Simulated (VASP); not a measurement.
# SiC (F-43m) in VASP: a series of runs

The runs below take SiC through single point, with PBE.

Everything below comes from runs of VASP 6.6.1. Logs are shortened: lines on timing, memory, paths and dates and some standing lists are left out, and cuts for length are marked.

## 1. The cell of the first run

Symmetry: F-43m, No. 216, cubic system. The conventional cell has a = 4.471 Å, b = 4.471 Å, c = 4.471 Å, α = 90.00°, β = 90.00°, γ = 90.00°. Si (site symmetry -43m) has 4 C at 1.94 Å within 2.6 Å. Within 2.6 Å of C (site symmetry -43m) lie 4 Si at 1.94 Å.

## 2. Single point, PBE

The input, INCAR:

```
PREC = Accurate
ENCUT = 600
EDIFF = 1E-6
ISMEAR = 0
SIGMA = 0.01
LREAL = False
LASPH = True
NELM = 120
ALGO = Normal
ISIF = 2
LWAVE = False
LCHARG = False
GGA = PE
NBANDS = 11
GGA_COMPAT = False
```

The input, KPOINTS:

```
Automatic mesh
0
Gamma
  8 8 8
```

The input, POSCAR:

```
SiC
1.0
    0.0000000000      2.2356225527      2.2356225527
    2.2356225527      0.0000000000      2.2356225527
    2.2356225527      2.2356225527      0.0000000000
Si C
1 1
Direct
    0.0000000000      0.0000000000      0.0000000000
    0.2500000000      0.2500000000      0.2500000000
```

Potentials or basis: VASP PAW PBE potentials, release 64 (Si, C).

Command:

```sh
> cat potpaw_PBE.64/Si/POTCAR potpaw_PBE.64/C/POTCAR > POTCAR
> mpirun -np 1 vasp_std > vasp.out
```

OUTCAR:

```text
PREC = Accurate
   ENCUT = 600
   EDIFF = 1E-6
   ISMEAR = 0
   LREAL = False
   LASPH = True
   NELM = 120
   ISIF = 2
   GGA = PE

 ion  position               nearest neighbor table
   1  0.000  0.000  0.000-   2 1.94   2 1.94   2 1.94   2 1.94
   2  0.250  0.250  0.250-   1 1.94   1 1.94   1 1.94   1 1.94

  LATTYP: Found a face centered cubic cell.
 ALAT       =     4.4712451054

  Lattice vectors:

 A1 = (   0.0000000000,   2.2356225527,   2.2356225527)
 A2 = (   2.2356225527,   0.0000000000,   2.2356225527)
 A3 = (   2.2356225527,   2.2356225527,   0.0000000000)

Analysis of symmetry for initial positions (statically):
=====================================================================
 Subroutine PRICEL returns:
 Original cell was already a primitive cell.

 Routine SETGRP: Setting up the symmetry group for a
 face centered cubic supercell.

 Subroutine GETGRP returns: Found 24 space group operations
 (whereof 24 operations were pure point group operations)
 out of a pool of 48 trial point group operations.

The static configuration has the point symmetry T_d .

Analysis of symmetry for dynamics (positions and initial velocities):
=====================================================================
 Subroutine PRICEL returns:
 Original cell was already a primitive cell.

 Routine SETGRP: Setting up the symmetry group for a
 face centered cubic supercell.

 Subroutine GETGRP returns: Found 24 space group operations
 (whereof 24 operations were pure point group operations)
 out of a pool of 48 trial point group operations.

The dynamic configuration has the point symmetry T_d .

 Subroutine INISYM returns: Found 24 space group operations
 (whereof 24 operations are pure point group operations),
 and found     1 'primitive' translations

----------------------------------------------------------------------------------------

                                     Primitive cell

  volume of cell :      22.3473

  direct lattice vectors                    reciprocal lattice vectors
     0.000000000  2.235622553  2.235622553    -0.223651349  0.223651349  0.223651349
     2.235622553  0.000000000  2.235622553     0.223651349 -0.223651349  0.223651349
     2.235622553  2.235622553  0.000000000     0.223651349  0.223651349 -0.223651349

  length of vectors
     3.161647734  3.161647734  3.161647734     0.387375500  0.387375500  0.387375500

[... 80 lines left out ...]
   EDIFF  = 0.1E-05   stopping-criterion for ELM
   LREAL  =      F    real-space projection
[... 7 lines left out ...]
   TEBEG  =    0.0;   TEEND  =   0.0 temperature during run
   PSTRESS=    0.0 pullay stress
   NELECT =       8.0000    total number of electrons
   NUPDOWN=      -1.0000    fix difference up-down
   EMIN   =  10.00;   EMAX   =-10.00  energy-range for DOS
   EFERMI =   0.00;   METHOD = LEGACY
   ISMEAR =     0;   SIGMA  =   0.01  broadening in eV -4-tet -1-fermi 0-gaus
   EFERMI_NEDOS =   21; number of points for ismear=-14 and -15
   IALGO  =     38    algorithm
   IMIX   =      4    mixing-type and parameters
     AMIX     =   0.40;   BMIX     =  1.00
     AMIX_MAG =   1.60;   BMIX_MAG =  1.00
  volume/ion in A,a.u.               =      11.17        75.40
  Fermi-wavevector in a.u.,A,eV,Ry     =   1.162420  2.196655 18.384463  1.351220
  Thomas-Fermi vector in A             =   2.298981
   LORBIT       =      0    0 simple, 1 ext, 2 COOP (PROOUT), +10 PAW based schemes
   GGA     = PE    functional components
   LHFCALC =     F    Hartree Fock is set to
   AEXX    =    0.0000 exact exchange contribution
   IVDW    =     0    specifies the selected vdW correction
   LEPSILON=     F    determine dielectric tensor
   LRPA    =     F    only Hartree local field effects (RPA)
 non-spin polarized calculation
 Gauss-broadening in eV      SIGMA  =   0.01
  energy-cutoff  :      600.00
  volume of cell :       22.35
 maximum number of plane-waves:       757
 NGX is ok and might be reduce to    28

 number of electron       8.0000000 magnetization

 Free energy of the ion-electron system (eV)
  ---------------------------------------------------
  ext. energy  EPLUGINS =         0.00000000
  ---------------------------------------------------
  free energy    TOTEN  =       -15.00952698 eV

  energy without entropy =      -15.00952698  energy(sigma->0) =      -15.00952698

 E-fermi :   7.3770     XC(G=0): -11.0228

 val. band max:        7.2665543139   @ k =   0.0000   0.0000   0.0000
 cond. band min:       8.6899720159   @ k =   0.5000   0.5000   0.0000
 fundamental gap:      1.4234177020
 Fermi energy:         7.3769734845

 k-point     1 :       0.0000    0.0000    0.0000
  band No.  band energies     occupation
      1      -7.5459      2.00000
      2       7.2666      2.00000
      3       7.2666      2.00000
      4       7.2666      2.00000
      5      12.6043      0.00000
      6      14.0593      0.00000
      7      14.0593      0.00000
      8      14.0593      0.00000
      9      21.3339      0.00000
     10      21.3339      0.00000
     11      22.5876      0.00000
[... 309 lines left out ...]
 k-point    24 :      -0.3750    0.2500    0.1250
  band No.  band energies     occupation
      1      -3.6471      2.00000
      2      -0.2281      2.00000
      3       3.6841      2.00000
      4       5.1172      2.00000
      5      12.3451      0.00000
      6      14.0111      0.00000
      7      16.7676      0.00000
      8      17.6444      0.00000
      9      19.9677      0.00000
     10      22.8095      0.00000
     11      25.6831      0.00000

 [... further k-points ...]

------------------------ aborting loop because EDIFF is reached ----------------------------------------

  FORCE on cell =-STRESS in cart. coord.  units (eV):
  Direction    XX          YY          ZZ          XY          YZ          ZX
  --------------------------------------------------------------------------------------
  -------------------------------------------------------------------------------------
  Total       -1.6473737     -1.6473737     -1.6473737     -0.0000000      0.0000000     -0.0000000
  in kB     -118.1074413   -118.1074413   -118.1074413     -0.0000000      0.0000000     -0.0000000
  external PRESSURE =    -118.1074413 kB  Pullay stress =       0.0000000 kB

 VOLUME and BASIS-vectors are now :
 -----------------------------------------------------------------------------
  energy-cutoff  :      600.00
  volume of cell :       22.35
      direct lattice vectors                 reciprocal lattice vectors
     0.000000000  2.235622553  2.235622553    -0.223651349  0.223651349  0.223651349
     2.235622553  0.000000000  2.235622553     0.223651349 -0.223651349  0.223651349
     2.235622553  2.235622553  0.000000000     0.223651349  0.223651349 -0.223651349

 POSITION                                       TOTAL-FORCE (eV/Angst)
 -----------------------------------------------------------------------------------
      0.00000      0.00000      0.00000        -0.000000     -0.000000     -0.000000
      1.11781      1.11781      1.11781         0.000000      0.000000      0.000000
 -----------------------------------------------------------------------------------
    total drift:                               -0.000000     -0.000000      0.000000

  FREE ENERGIE OF THE ION-ELECTRON SYSTEM (eV)
  ---------------------------------------------------
  free  energy   TOTEN  =       -15.0095269828 eV

  energy  without entropy=      -15.0095269828  energy(sigma->0) =      -15.00952698
```

stdout:

```text
POSCAR found type information on POSCAR SiC
 POSCAR found :  2 types and       2 ions
 scaLAPACK will be used
 LDA part: xc-table for (Slater+PW92), standard interpolation
 POSCAR, INCAR and KPOINTS ok, starting setup
 FFT: planning ... GRIDC
 FFT: planning ... GRID_SOFT
 FFT: planning ... GRID
 WAVECAR not read
 entering main loop
```

It took 10 s on 1 thread of Intel Xeon 8481C, shared host; peak memory 0.15 GiB.

Results:

```
Free energy            : -15.0095 eV
Pressure               : -11.8 GPa
Band gap on the k mesh : 1.42 eV (least direct gap 4.46 eV)
```

Levels at points of the mesh, in eV from the valence-band top:
| k point | band 1 | band 2 | band 3 | band 4 | band 5 | band 6 | band 7 | band 8 | band 9 |
| --- | --- | --- | --- | --- | --- | --- | --- | --- | --- |
| (0.00, 0.00, 0.00) | -14.81 | 0.00 | 0.00 | 0.00 | 5.34 | 6.79 | 6.79 | 6.79 | 14.07 |
| (0.50, 0.00, 0.00) | -11.52 | -8.12 | -1.03 | -1.03 | 4.75 | 6.92 | 6.92 | 9.63 | 15.31 |
| (0.50, 0.50, 0.00) | -10.15 | -7.56 | -3.04 | -3.04 | 1.42 | 4.06 | 13.15 | 13.15 | 13.80 |

Caveat: the cell stands under tension. As with any semilocal functional, this PBE gap is likely too small.

## 3. Single point, PBE

This run uses another cell than the first one, of 9.10 Å³/atom.

The input, INCAR:

```
ALGO = Normal
EDIFF = 1E-6
ENCUT = 600
GGA = PE
GGA_COMPAT = False
ISIF = 2
ISMEAR = 0
LASPH = True
LCHARG = False
LREAL = False
LWAVE = False
NBANDS = 11
NELM = 120
PREC = Accurate
SIGMA = 0.01
```

The input, KPOINTS:

```
k-points
0
Gamma
  8 8 8
```

The input, POSCAR:

```
SiC
1.0
    0.0000000000      2.0881007737      2.0881007737
    2.0881007737      0.0000000000      2.0881007737
    2.0881007737      2.0881007737      0.0000000000
Si C
1 1
Direct
    0.0000000000      0.0000000000      0.0000000000
    0.2500000000      0.2500000000      0.2500000000
```

Potentials or basis: VASP PAW PBE potentials, release 64 (Si, C).

Command:

```sh
> cat potpaw_PBE.64/Si/POTCAR potpaw_PBE.64/C/POTCAR > POTCAR
> mpirun -np 1 vasp_std > vasp.out
```

Wall time 3.8 s (1 thread of Intel Xeon 8481C, shared host); peak memory 0.13 GiB.

It converged, with:

```yaml
Free_energy: -14.7514 eV
Pressure: 39.7 GPa
Band_gap_on_the_k_mesh: 1.23 eV (least direct gap 4.66 eV)
```

Levels at points of the mesh, in eV from the valence-band top:
```
           k point  band 2  band 3  band 4  band 5  band 6  band 7
(0.00, 0.00, 0.00)    0.00    0.00    0.00    7.75    8.26    8.26
(0.50, 0.00, 0.00)   -9.27   -1.07   -1.07    6.63    7.76    7.76
(0.50, 0.50, 0.00)   -8.23   -3.43   -3.43    1.23    4.79   15.57
```

Caveat: the cell stands under pressure. As with any semilocal functional, this PBE gap is likely too small.
